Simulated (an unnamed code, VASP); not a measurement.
## Ga3Se: VASP beside the unnamed code

Contents of INCAR:

```
PREC     = Accurate       # precision mode
ENCUT    = 520            # plane-wave cutoff, eV
EDIFF    = 1E-6           # SCF threshold, eV
ISMEAR   = 0              # smearing method
SIGMA    = 0.15           # smearing width, eV
LREAL    = False          # projectors in reciprocal space
LASPH    = True           # aspherical terms in the spheres
NELM     = 60             # most SCF steps
ALGO     = Normal         # electronic algorithm
ISIF     = 2              # what is computed and relaxed
LWAVE    = False          # write WAVECAR
LCHARG   = True           # write CHGCAR
GGA      = PS             # functional
IVDW     = 12             # dispersion correction
LELF     = True           # ELF
LVHAR    = True         
NBANDS   = 30             # bands
```

KPOINTS

```
regular mesh
0
Gamma
  12 12 12
```

The input POSCAR:

```
Ga3Se
1.0
    4.2249181734      0.0000000000      0.0000000000
    0.0000000000      4.2249181734      0.0000000000
    0.0000000000      0.0000000000      4.2249181734
Ga Se
3 1
Direct
    0.0000000000      0.5000000000      0.5000000000
    0.5000000000      0.0000000000      0.5000000000
    0.5000000000      0.5000000000      0.0000000000
    0.0000000000     -0.0473381949      0.0000000000
```

Input for the unnamed code:

```yaml
crystal:
  lattice:
    - [4.2249181734, 0.0, 0.0]
    - [0.0, 4.2249181734, 0.0]
    - [0.0, 0.0, 4.2249181734]
  atoms:
    - { symbol: Ga, position: [0.0, 0.5, 0.5] }
    - { symbol: Ga, position: [0.5, 0.0, 0.5] }
    - { symbol: Ga, position: [0.5, 0.5, 0.0] }
    - { symbol: Se, position: [0.0, -0.0473381949, 0.0] }
basis:
  ecutwfc: 420
kpoints:
  mp_grid: { grid: [12, 12, 12] }
hamiltonian:
  xc: pbesol
  dispersion: d3bj
scf:
  occupations: { method: gaussian, width: 0.15 }
output:
  forces: true
  stress: true
  eigenvalues: true
  write_density: true
  write_potential: true
  elf: true
  volumetric_format: npy
```

Alike in both runs: task single point; functional PBEsol; dispersion D3(BJ); k mesh 12 × 12 × 12; occupations gaussian, width 0.15 eV; no spin polarisation.

```csv
,VASP,unnamed code
version,VASP 6.6.1,unnamed code
potentials or method,"VASP PAW PBE potentials, release 64 (Ga_d, Se)","scalar-relativistic, plane waves, PAW"
plane-wave cutoff (eV),520,420
valence electrons in the cell,45,55
```

|  | VASP | unnamed code | unnamed code less VASP |
| --- | --- | --- | --- |
| gap on the k mesh at the Fermi level (eV) | none | none | - |
| pressure (GPa) | 0.6 | 0.4 | -0.21 |
| traceless stress, the component that is largest in VASP (GPa) | -0.40 | -0.40 | +0.001 |
| rms of the force components (eV/Å) | 0.142 | 0.140 | -0.0027 |

VASP's potentials were made for PBE, not for PBEsol. Atom by atom the forces differ by 0.003 eV/Å (rms over components). A gap of «none» marks a metal or a gap that the smearing closes. VASP's potentials hold 45 valence electrons a cell and the unnamed code's 55, so a difference there can come from the potentials and not from the codes.

Cost of the runs:

|  | VASP | unnamed code |
| --- | --- | --- |
| wall time | not given | 34 s |
| run on | 1 core | 1 thread |
| processor | AMD EPYC 7R13 | Intel Xeon Platinum 8488C (Sapphire Rapids) |
| launch command | `mpirun -np 1 vasp_std > vasp.out` | `dft run input.yaml --threads 1 --pin off --max-ram 2560MiB --backend cpu --events-out ev --progress --plain --runs-dir out` |

Each time is that of a single run on a host shared with other jobs, which can slow it. A time includes anything else that the run computed. The unnamed code was a development build. These times show the scale of the cost.
